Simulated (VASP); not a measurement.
Set up this calculation in VASP 6.6.1, as the native input.

| Item | Value |
| --- | --- |
| Task | single point |
| Functional | PBE |
| Potentials or basis | VASP PAW PBE potentials, release 64 (Be, Zn, Se) |
| Cutoff | 520 eV |
| k mesh | 12 × 12 × 2 |
| Occupations | gaussian, width 0.02 eV |
| Spin | no spin polarisation |
| Dipole correction | no |
| Further INCAR settings | ALGO = Normal; EDIFF = 1e-07; NBANDS = 56 |

The structure of BeZn2Se3 lies in POSCAR:

```
BeZn2Se3
1.0
    3.9150871085      0.0000000000      0.0000000000
   -1.9575435543      3.3905648939      0.0000000000
    0.0000000000      0.0000000000     19.4113923652
Be Zn Se
2 4 6
Direct
    0.3333333333      0.6666666667      0.0005802251
    0.6666666667      0.3333333333      0.5005802251
    0.3333333333      0.6666666667      0.3383019796
    0.3333333333      0.6666666667      0.6636863318
    0.6666666667      0.3333333333      0.1636863318
    0.6666666667      0.3333333333      0.8383019796
    0.3333333333      0.6666666667      0.1160910952
    0.3333333333      0.6666666667      0.4657684956
    0.3333333333      0.6666666667      0.7905718726
    0.6666666667      0.3333333333      0.2905718726
    0.6666666667      0.3333333333      0.6160910952
    0.6666666667      0.3333333333      0.9657684956
```

One way to write it, as run:

INCAR

```
SYSTEM = BeZn2Se3
PREC = Accurate
ENCUT = 520
EDIFF = 1E-7
ISMEAR = 0
SIGMA = 0.02
LREAL = .False.
LASPH = .True.
NELM = 80
ALGO = Normal
ISIF = 2
LWAVE = .False.
LCHARG = .True.
GGA = PE
LELF = .True.
LVHAR = .True.
NBANDS = 56
```

KPOINTS

```
regular mesh
0
Gamma
  12 12 2
  0 0 0
```

Potentials or basis: VASP PAW PBE potentials, release 64 (Be, Zn, Se).

Launch:

```bash
$ cat potpaw_PBE.64/Be/POTCAR potpaw_PBE.64/Zn/POTCAR potpaw_PBE.64/Se/POTCAR > POTCAR
$ mpirun -np 1 vasp_std > vasp.out
```

It gave:

| Quantity | Value |
| --- | --- |
| Pressure | 0.2 GPa |
| Largest force | 0.010 eV/Å |
| Band gap on the k mesh | 1.76 eV |

Wall time 19 min on 1 thread of Intel(R) Xeon(R) Processor (Emerald Rapids), with other jobs on the host, peak memory 0.63 GiB.
